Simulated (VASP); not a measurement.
InBiSe4, 6 atoms in the cell. The structure is hexagonal, space group P-6m2 (No. 187). Conventional cell: a = 6.336 Å, b = 6.336 Å, c = 4.934 Å, α = 90.00°, β = 90.00°, γ = 120.00°. Within 5.0 Å of In (site symmetry -6m2) lie 15 Se at 3.66 to 4.02 Å and 3 Bi at 3.66 Å and 2 In at 4.93 Å. Bi (site symmetry -6m2) has 9 Se at 3.08 to 3.66 Å and 3 In at 3.66 Å within 4.0 Å. Se (site symmetry -6m2) has 6 Se at 3.07 Å and 3 In at 3.66 Å and 3 Bi at 3.66 Å within 4.0 Å. Se (site symmetry mm2) has 6 Se at 3.07 to 3.18 Å and 2 Bi at 3.08 Å and 4 In at 4.02 Å within 4.1 Å. The cell was generated, and may not be a known phase.

* Program: VASP 6.6.1
* Task: relaxation of cell and atoms
* Functional: PBE
* Potentials or basis: VASP PAW PBE potentials, release 64 (In_d, Bi_d, Se)
* Cutoff: 500 eV
* k mesh: 2 × 2 × 3
* Occupations: gaussian, width 0.15 eV
* Spin: no spin polarisation
* Dipole correction: no
* Further INCAR settings: ALGO = Normal; EDIFF = 1e-07; IBRION = 2; EDIFFG = -0.08; NSW = 36; ISIF = 3

Potentials or basis: VASP PAW PBE potentials, release 64 (In_d, Bi_d, Se).

The run is started by

```sh
$ cat potpaw_PBE.64/In_d/POTCAR potpaw_PBE.64/Bi_d/POTCAR potpaw_PBE.64/Se/POTCAR > POTCAR
$ mpirun -np 1 vasp_std > vasp.out
```

Hardware: 1 thread of Intel Xeon 8481C, with other jobs on the host.

How long does it take, and how much memory?

Run time: 4 min on 1 thread of Intel Xeon 8481C, with other jobs on the host, peak memory 0.29 GiB. Counts: scf iterations 77, k points 4, ion steps 7.
